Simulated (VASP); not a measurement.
A run of VASP 6.6.1:

The input POSCAR:

```
Sr
1.0
    0.0000000000      4.8379371030      4.8379371030
    4.8379371030      0.0000000000      4.8379371030
    4.8379371030      4.8379371030      0.0000000000
Sr
2
Direct
    0.5000000000      0.5000000000      0.5000000000
    0.7500000000      0.7500000000      0.7500000000
```

INCAR.step1

```
SYSTEM = Sr
PREC     = Accurate       ! precision mode
ENCUT    = 550            ! plane-wave cutoff, eV
ISMEAR   = 0              ! smearing method
SIGMA    = 0.1            ! smearing width, eV
LREAL    = .False.        ! projectors in reciprocal space
LASPH    = .True.         ! aspherical terms in the spheres
NELM     = 120            ! most SCF steps
NBANDS   = 17             ! bands
GGA      = PE             ! functional
ALGO     = Normal         ! electronic algorithm
EDIFF    = 1E-5           ! SCF threshold, eV
LWAVE    = .True.         ! write WAVECAR
LCHARG   = .False.        ! write CHGCAR
GGA_COMPAT= .False.
```

File INCAR.step2:

```
SYSTEM = Sr
PREC     = Accurate       ! precision mode
ENCUT    = 550            ! plane-wave cutoff, eV
EDIFF    = 1E-6           ! SCF threshold, eV
ISMEAR   = 0              ! smearing method
SIGMA    = 0.1            ! smearing width, eV
LREAL    = .False.        ! projectors in reciprocal space
LASPH    = .True.         ! aspherical terms in the spheres
NELM     = 120            ! most SCF steps
ALGO     = Normal         ! electronic algorithm
ISIF     = 2              ! what is computed and relaxed
LWAVE    = .False.        ! write WAVECAR
LCHARG   = .True.         ! write CHGCAR
METAGGA  = R2SCAN         ! meta-GGA
LMIXTAU  = .True.       
LELF     = .True.         ! ELF
LVHAR    = .True.       
NBANDS   = 17             ! bands
ISTART   = 1            
GGA_COMPAT= .False.
```

KPOINTS

```
Automatic mesh
0
Gamma
  10 10 10
  0 0 0
```

Potentials or basis: VASP PAW PBE potentials, release 64 (Sr_sv).

Run with:

```sh
$ cat potpaw_PBE.64/Sr_sv/POTCAR > POTCAR
$ cp INCAR.step1 INCAR
$ mpirun -np 1 vasp_std > vasp.out
$ cp INCAR.step2 INCAR
$ mpirun -np 1 vasp_std > vasp.out
```

Hardware: 1 thread of Oxide Virtual Turin-like Processor, with other jobs on the host.

**Question.** How long does it take, and how much memory?

**Answer.** Run time: 46 min on 1 thread of Oxide Virtual Turin-like Processor, with other jobs on the host, peak memory 0.5 GiB. Counts: k points 47.
